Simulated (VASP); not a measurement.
Here is a VASP 6.6.1 calculation.

The input INCAR:

```
  PREC = Accurate
  ENCUT = 520
  EDIFF = 1E-7
  ISMEAR = -1
  SIGMA = 0.1
  LREAL = F
  LASPH = T
  NELM = 60
  ALGO = Normal
  ISIF = 2
  LWAVE = F
  LCHARG = T
  GGA = PS
  LELF = T
  LVHAR = T
  NBANDS = 66
```

The input KPOINTS:

```
Automatic mesh
0
Gamma
  5 5 5
```

Contents of POSCAR:

```
W
1.0
    5.0315212701      0.0000000000      0.0000000000
    0.0000000000      5.0315212701      0.0000000000
    0.0000000000      0.0000000000      5.0315212701
W
8
Direct
    1.0000000000      1.0000000000      0.0000000000
    0.5000000000      0.5000000000      0.5000000000
    0.0000000000      0.5000000000      0.2500000000
    0.0000000000      0.5000000000      0.7500000000
    0.2500000000      0.0000000000      0.5000000000
    0.7500000000      1.0000000000      0.5000000000
    0.5000000000      0.7500000000      0.0000000000
    0.5000000000      0.2500000000      0.0000000000
```

Potentials or basis: VASP PAW PBE potentials, release 64 (W_sv).

Launch:

```sh
$ cat potpaw_PBE.64/W_sv/POTCAR > POTCAR
$ mpirun -np 1 vasp_std > vasp.out
```

(1) What does it give for the pressure?

(2) Predict the band gap on the k mesh.

Results:

(1) 0.8 GPa.

(2) zero (bands 56 and 57 overlap by 0.57 eV).

Caveat: the PAW data sets were made with another functional, which shifts forces and pressure a little; spin-orbit coupling is left out, which moves the levels of the heavy elements.

Cost: a run of the PBEsol single point behind this (8 atoms in its input) took 88 s of wall time on one MPI rank of Intel Xeon Platinum 8488C (Sapphire Rapids). The host was shared with other jobs.
